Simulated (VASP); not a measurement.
# TePt (P1) in VASP: single point with PBEsol

Aim: the single point of TePt with PBEsol.

All numbers are computed with VASP 6.6.1; they aren't measurements. Logs are shortened: lines on timing, memory, paths and dates and some standing lists are left out, and cuts for length are marked.

**1. The cell of the first run**

The typed cell holds 4 atoms: a = 7.043 Å, b = 7.043 Å, c = 7.043 Å, α = 32.68°, β = 32.68°, γ = 32.68°.

**2. Single point, PBEsol (atoms moved at random)**

Contents of INCAR:

```
SYSTEM = TePt
PREC = Accurate
ENCUT = 520
EDIFF = 1E-7
ISMEAR = -1
SIGMA = 0.05
LREAL = .FALSE.
LASPH = .TRUE.
NELM = 60
ALGO = Normal
ISIF = 2
LWAVE = .FALSE.
LCHARG = .FALSE.
GGA = PS
NBANDS = 24
```

Contents of KPOINTS:

```
Automatic mesh
0
G
  8 8 8
  0 0 0
```

Contents of POSCAR:

```
TePt
1.0
    1.9815661262      1.1440577364      6.6610334788
   -1.9815661262      1.1440577364      6.6610334788
    0.0000000000     -2.2881154728      6.6610334788
Pt Te
2 2
Direct
    0.1263410000      0.1369850000      0.1219410000
    0.8594590000      0.8866000000      0.8683810000
    0.4056150000      0.3988250000      0.4023400000
    0.5942080000      0.5959580000      0.5999930000
```

Potentials or basis: VASP PAW PBE potentials, release 64 (Pt, Te).

Started as:

```
$ cat potpaw_PBE.64/Pt/POTCAR potpaw_PBE.64/Te/POTCAR > POTCAR
$ mpirun -np 1 vasp_std > vasp.out
```

OUTCAR:

```text
SYSTEM = TePt
   PREC = Accurate
   ENCUT = 520
   EDIFF = 1E-7
   ISMEAR = -1
   LREAL = .FALSE.
   LASPH = .TRUE.
   NELM = 60
   ISIF = 2
   GGA = PS

 ion  position               nearest neighbor table
   1  0.126  0.137  0.122-   3 2.56   3 2.56   3 2.62   2 2.72   2 2.76   2 2.77   4 3.52   4 3.54
                             4 3.56
   2  0.859  0.887  0.868-   4 2.52   4 2.59   4 2.60   1 2.72   1 2.76   1 2.77   3 3.51   3 3.56
                             3 3.59
   3  0.406  0.399  0.402-   1 2.56   1 2.56   1 2.62   2 3.51   2 3.56   2 3.59   4 3.59   4 3.59
                             4 3.61
   4  0.594  0.596  0.600-   2 2.52   2 2.59   2 2.60   1 3.52   1 3.54   1 3.56   3 3.59   3 3.59
                             3 3.61

  LATTYP: Found a trigonal (rhomboedric) cell.
 ALAT       =     7.0430703122
 COS(alpha) =     0.8416846276

  Lattice vectors:

 A1 = (   1.9815661262,   1.1440577364,   6.6610334788)
 A2 = (  -1.9815661262,   1.1440577364,   6.6610334788)
 A3 = (   0.0000000000,  -2.2881154728,   6.6610334788)

Analysis of symmetry for initial positions (statically):
=====================================================================
 Subroutine PRICEL returns:
 Original cell was already a primitive cell.

 Routine SETGRP: Setting up the symmetry group for a
 trigonal (rhombohedral) supercell.

 Subroutine GETGRP returns: Found  1 space group operations
 (whereof  1 operations were pure point group operations)
 out of a pool of 12 trial point group operations.

The static configuration has the point symmetry C_1 .

Analysis of symmetry for dynamics (positions and initial velocities):
=====================================================================
 Subroutine PRICEL returns:
 Original cell was already a primitive cell.

 Routine SETGRP: Setting up the symmetry group for a
 trigonal (rhombohedral) supercell.

 Subroutine GETGRP returns: Found  1 space group operations
 (whereof  1 operations were pure point group operations)
 out of a pool of 12 trial point group operations.

The dynamic configuration has the point symmetry C_1 .

 Subroutine INISYM returns: Found  1 space group operations
 (whereof  1 operations are pure point group operations),
 and found     1 'primitive' translations

----------------------------------------------------------------------------------------

                                     Primitive cell

  volume of cell :      90.6044

  direct lattice vectors                    reciprocal lattice vectors
     1.981566126  1.144057736  6.661033479     0.252325670  0.145680293  0.050042285
    -1.981566126  1.144057736  6.661033479    -0.252325670  0.145680293  0.050042285
     0.000000000 -2.288115473  6.661033479     0.000000000 -0.291360587  0.050042285

  length of vectors
     7.043070312  7.043070312  7.043070312     0.295626829  0.295626829  0.295626829

  position of ions in fractional coordinates (direct lattice)
     0.126341000  0.136985000  0.121941000
     0.859459000  0.886600000  0.868381000
     0.405615000  0.398825000  0.402340000
     0.594208000  0.595958000  0.599993000

  ion indices of the primitive-cell ions
   primitive index   ion index
                 1           1
                 2           2
                 3           3
                 4           4

----------------------------------------------------------------------------------------

 KPOINTS: Automatic mesh

Automatic generation of k-mesh.
 Grid dimensions read from file:
 generate k-points for:    8    8    8

 Generating k-lattice:

  Cartesian coordinates                     Fractional coordinates (reciprocal lattice)
     0.031540709  0.018210037  0.006255286     0.125000000 -0.000000000  0.000000000
    -0.031540709  0.018210037  0.006255286    -0.000000000  0.125000000  0.000000000
     0.000000000 -0.036420073  0.006255286     0.000000000  0.000000000  0.125000000

  Length of vectors
     0.036953354  0.036953354  0.036953354

  Shift w.r.t. Gamma in fractional coordinates (k-lattice)
     0.000000000  0.000000000  0.000000000

 Subroutine IBZKPT returns following result:
 ===========================================

 Found    260 irreducible k-points:

 Following reciprocal coordinates:
            Coordinates               Weight
  0.000000  0.000000  0.000000      1.000000
  0.125000 -0.000000  0.000000      2.000000
 -0.000000  0.125000  0.000000      2.000000
  0.000000  0.000000  0.125000      2.000000
  0.250000 -0.000000  0.000000      2.000000
 -0.000000  0.250000  0.000000      2.000000
[... 16 lines left out ...]
  0.375000  0.125000  0.000000      2.000000
 -0.375000  0.000000 -0.125000      2.000000
 [... further k-points ...]
   k-points           NKPTS =    260   k-points in BZ     NKDIM =    260   number of bands    NBANDS=     24
   number of dos      NEDOS =    301   number of ions     NIONS =      4
   total plane-waves  NPLWV = 157464
   dimension x,y,z NGX =    54 NGY =   54 NGZ =   54
   dimension x,y,z NGXF=   108 NGYF=  108 NGZF=  108
   ions per type =               2   2
   NGX,Y,Z   is equivalent  to a cutoff of  12.75, 12.75, 12.75 a.u.
   NGXF,Y,Z  is equivalent  to a cutoff of  25.49, 25.49, 25.49 a.u.
 SYSTEM =  TePt
   PREC   = accura    normal or accurate (medium, high low for compatibility)
   ISTART =      0    job   : 0-new  1-cont  2-samecut
   ICHARG =      2    charge: 1-file 2-atom 10-const
   ISPIN  =      1    spin polarized calculation?
   LNONCOLLINEAR =      F non collinear calculations
   LSORBIT =      F    spin-orbit coupling
   LASPH  =      T    aspherical Exc in radial PAW
   ENCUT  =  520.0 eV  38.22 Ry    6.18 a.u.  13.10 13.10 13.10*2*pi/ulx,y,z
   NELM   =     60;   NELMIN=  2; NELMDL= -5     # of ELM steps
   EDIFF  = 0.1E-06   stopping-criterion for ELM
   LREAL  =      F    real-space projection
   EDIFFG = 0.1E-05   stopping-criterion for IOM
   NSW    =      0    number of steps for IOM
   IBRION =     -1    ionic relax: 0-MD 1-quasi-New 2-CG
   NFREE  =      0    steps in history (QN), initial steepest desc. (CG)
   ISIF   =      2    stress and relaxation
   ISYM   =      2    0-nonsym 1-usesym 2-fastsym
   POTIM  = 0.5000    time-step for ionic-motion
   TEBEG  =    0.0;   TEEND  =   0.0 temperature during run
   PSTRESS=    0.0 pullay stress
   NELECT =      32.0000    total number of electrons
   NUPDOWN=      -1.0000    fix difference up-down
   EMIN   =  10.00;   EMAX   =-10.00  energy-range for DOS
   EFERMI =   0.00;   METHOD = LEGACY
   ISMEAR =    -1;   SIGMA  =   0.05  broadening in eV -4-tet -1-fermi 0-gaus
   EFERMI_NEDOS =   21; number of points for ismear=-14 and -15
   IALGO  =     38    algorithm
   IMIX   =      4    mixing-type and parameters
     AMIX     =   0.40;   BMIX     =  1.00
     AMIX_MAG =   1.60;   BMIX_MAG =  1.00
  volume/ion in A,a.u.               =      22.65       152.86
  Fermi-wavevector in a.u.,A,eV,Ry     =   1.157200  2.186791 18.219718  1.339111
  Thomas-Fermi vector in A             =   2.293813
   LORBIT       =      0    0 simple, 1 ext, 2 COOP (PROOUT), +10 PAW based schemes
   GGA     = PS    functional components
   LHFCALC =     F    Hartree Fock is set to
   AEXX    =    0.0000 exact exchange contribution
   IVDW    =     0    specifies the selected vdW correction
   LEPSILON=     F    determine dielectric tensor
   LRPA    =     F    only Hartree local field effects (RPA)
 non-spin polarized calculation
  energy-cutoff  :      520.00
  volume of cell :       90.60
 maximum number of plane-waves:      2472
 NGX is ok and might be reduce to    54
   NGX = 27   NGY = 27   NGZ = 27

 number of electron      32.0000001 magnetization

 Free energy of the ion-electron system (eV)
  ---------------------------------------------------
  ext. energy  EPLUGINS =         0.00000000
  ---------------------------------------------------
  free energy    TOTEN  =       -22.31141524 eV

  energy without entropy =      -22.29485593  energy(sigma->0) =      -22.30313558

 E-fermi :   8.3153     XC(G=0): -11.0334

 val. band max:        8.3098855256   @ k =   0.3750   0.5000   0.5000
 cond. band min:       8.3179458334   @ k =  -0.0000  -0.1250  -0.2500
 fundamental gap:      0.0080603078
 Fermi energy:         8.3153255621

 k-point     1 :       0.0000    0.0000    0.0000
  band No.  band energies     occupation
      1      -5.0990      2.00000
      2      -3.5868      2.00000
      3       1.5090      2.00000
      4       2.7308      2.00000
      5       2.7389      2.00000
      6       3.3713      2.00000
[... 16 lines left out ...]
     23      14.6341      0.00000
     24      16.1204      0.00000

 k-point     2 :       0.1250   -0.0000    0.0000
  band No.  band energies     occupation
      1      -4.9389      2.00000
      2      -3.5265      2.00000
      3       1.6639      2.00000
      4       2.7586      2.00000
      5       2.8029      2.00000
      6       3.1594      2.00000
[... 16 lines left out ...]
     23      15.0799      0.00000
     24      15.3576      0.00000

 k-point     3 :      -0.0000    0.1250    0.0000
  band No.  band energies     occupation
      1      -4.9382      2.00000
      2      -3.5272      2.00000
      3       1.6650      2.00000
      4       2.7765      2.00000
      5       2.7972      2.00000
      6       3.1562      2.00000
[... 16 lines left out ...]
     23      15.0103      0.00000
     24      15.3503      0.00000

 k-point     4 :       0.0000    0.0000    0.1250
  band No.  band energies     occupation
      1      -4.9384      2.00000
      2      -3.5271      2.00000
      3       1.6651      2.00000
      4       2.7601      2.00000
      5       2.8128      2.00000
      6       3.1508      2.00000
[... 16 lines left out ...]
     23      15.0358      0.00000
     24      15.3478      0.00000

 k-point     5 :       0.2500   -0.0000    0.0000
  band No.  band energies     occupation
      1      -4.5106      2.00000
      2      -3.3599      2.00000
      3       1.9186      2.00000
      4       2.3412      2.00000
      5       2.9157      2.00000
      6       3.3439      2.00000
[... 451 lines left out ...]
 k-point    22 :      -0.0000   -0.1250   -0.2500
  band No.  band energies     occupation
      1      -4.6163      2.00000
      2      -3.4617      2.00000
      3       1.9898      2.00000
      4       2.4996      2.00000
      5       2.9733      2.00000
      6       3.1196      2.00000
[... 16 lines left out ...]
     23      14.6951      0.00000
     24      15.4363      0.00000

 k-point    23 :       0.3750    0.1250    0.0000
  band No.  band energies     occupation
      1      -4.1328      2.00000
      2      -3.2724      2.00000
      3       1.8808      2.00000
      4       2.2399      2.00000
      5       3.0983      2.00000
      6       3.5128      2.00000
[... 16 lines left out ...]
     23      15.7748      0.00000
     24      16.0663      0.00000

 k-point    24 :      -0.3750    0.0000   -0.1250
  band No.  band energies     occupation
      1      -4.1322      2.00000
      2      -3.2726      2.00000
      3       1.8784      2.00000
      4       2.2408      2.00000
      5       3.0997      2.00000
      6       3.5259      2.00000
[... 16 lines left out ...]
     23      15.7786      0.00000
     24      16.0666      0.00000

 [... further k-points ...]
[... 5 lines left out ...]
  --------------------------------------------------------------------------------------
  -------------------------------------------------------------------------------------
  Total        0.4658716      0.3046919      0.0228175     -0.0382688      0.1261023      0.0267598
  in kB        8.2381069      5.3879319      0.4034859     -0.6767158      2.2298933      0.4731992
  external PRESSURE =       4.6765082 kB  Pullay stress =       0.0000000 kB

 VOLUME and BASIS-vectors are now :
 -----------------------------------------------------------------------------
  energy-cutoff  :      520.00
  volume of cell :       90.60
      direct lattice vectors                 reciprocal lattice vectors
     1.981566126  1.144057736  6.661033479     0.252325670  0.145680293  0.050042285
    -1.981566126  1.144057736  6.661033479    -0.252325670  0.145680293  0.050042285
     0.000000000 -2.288115473  6.661033479     0.000000000 -0.291360587  0.050042285

 POSITION                                       TOTAL-FORCE (eV/Angst)
 -----------------------------------------------------------------------------------
     -0.02109      0.02225      2.56628         0.120995     -0.227578      0.576653
     -0.05378      0.01064     17.41487         0.586761     -0.150492     -0.713882
      0.01345     -0.00027      8.03840        -0.270888      0.168106     -0.317466
     -0.00347     -0.01123     11.92431        -0.436868      0.209964      0.454695
 -----------------------------------------------------------------------------------
    total drift:                                0.000075     -0.000041      0.000022

  FREE ENERGIE OF THE ION-ELECTRON SYSTEM (eV)
  ---------------------------------------------------
  free  energy   TOTEN  =       -22.3114152411 eV

  energy  without entropy=      -22.2948559279  energy(sigma->0) =      -22.30313558
```

Wall time 25 min (1 thread of Intel Xeon Platinum 8259CL at 2.50GHz (Skylake/Cascade Lake), shared host); peak memory 0.76 GiB.

Results:

```yaml
Free_energy: -22.3114 eV
Pressure: 0.5 GPa
Largest_force: 0.936 eV/Å
Band_gap_on_the_k_mesh: zero (bands 16 and 17 overlap by 2.73 eV)
```

Forces in eV/Å, atoms in the order of the input:
```
Pt   0.121 -0.228  0.577
Pt   0.587 -0.150 -0.714
Te  -0.271  0.168 -0.317
Te  -0.437  0.210  0.455
```

Stress tensor (GPa, compression positive):
```
 0.82 -0.07  0.05
-0.07  0.54  0.22
 0.05  0.22  0.04
```

Caveat: the cell differs from its parent crystal (atoms moved at random); the PAW data sets were made with another functional, which shifts forces and pressure a little; spin-orbit coupling is left out, which moves the levels of the heavy elements.
